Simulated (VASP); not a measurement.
A run of VASP 6.6.1:

Contents of POSCAR:

```
GaN
1.0
    2.2377003102      2.2377003102      0.0000000000
   -2.2377003102      2.2377003102      0.0000000000
    0.0000000000      2.2377003102      2.2609022878
Ga N
1 1
Direct
    0.0000000000      0.0000000000      0.0000000000
    0.2500000000      0.7500000000      0.5000000000
```

Contents of INCAR.step1:

```
PREC = Accurate
ENCUT = 1460
ISMEAR = 0
SIGMA = 0.01
LREAL = False
LASPH = True
NELM = 120
NBANDS = 16
GGA = PE
ALGO = Normal
EDIFF = 1E-5
LWAVE = True
LCHARG = False
GGA_COMPAT = False
```

File INCAR.step2:

```
PREC = Accurate
ENCUT = 1460
EDIFF = 1E-6
ISMEAR = 0
SIGMA = 0.01
LREAL = False
LASPH = True
NELM = 120
ALGO = Normal
ISIF = 2
LWAVE = False
LCHARG = True
METAGGA = R2SCAN
LMIXTAU = True
LELF = True
LVHAR = True
NBANDS = 16
ISTART = 1
GGA_COMPAT = False
```

File KPOINTS:

```
regular mesh
0
Gamma
  10 10 10
```

Potentials or basis: VASP PAW PBE potentials, release 64 (Ga_d, N_h).

Run with:

```sh
$ cat potpaw_PBE.64/Ga_d/POTCAR potpaw_PBE.64/N_h/POTCAR > POTCAR
$ cp INCAR.step1 INCAR
$ mpirun -np 1 vasp_std > vasp.out
$ cp INCAR.step2 INCAR
$ mpirun -np 1 vasp_std > vasp.out
```

Hardware: 1 thread of Intel(R) Xeon(R) Platinum 8488C (Sapphire Rapids), with other jobs on the host.

**Question.** How long does it take, and how much memory?

**Answer.** Wall time 5.4 min on 1 thread of Intel(R) Xeon(R) Platinum 8488C (Sapphire Rapids) (shared host), peak memory 0.39 GiB. Counts: k points 102.
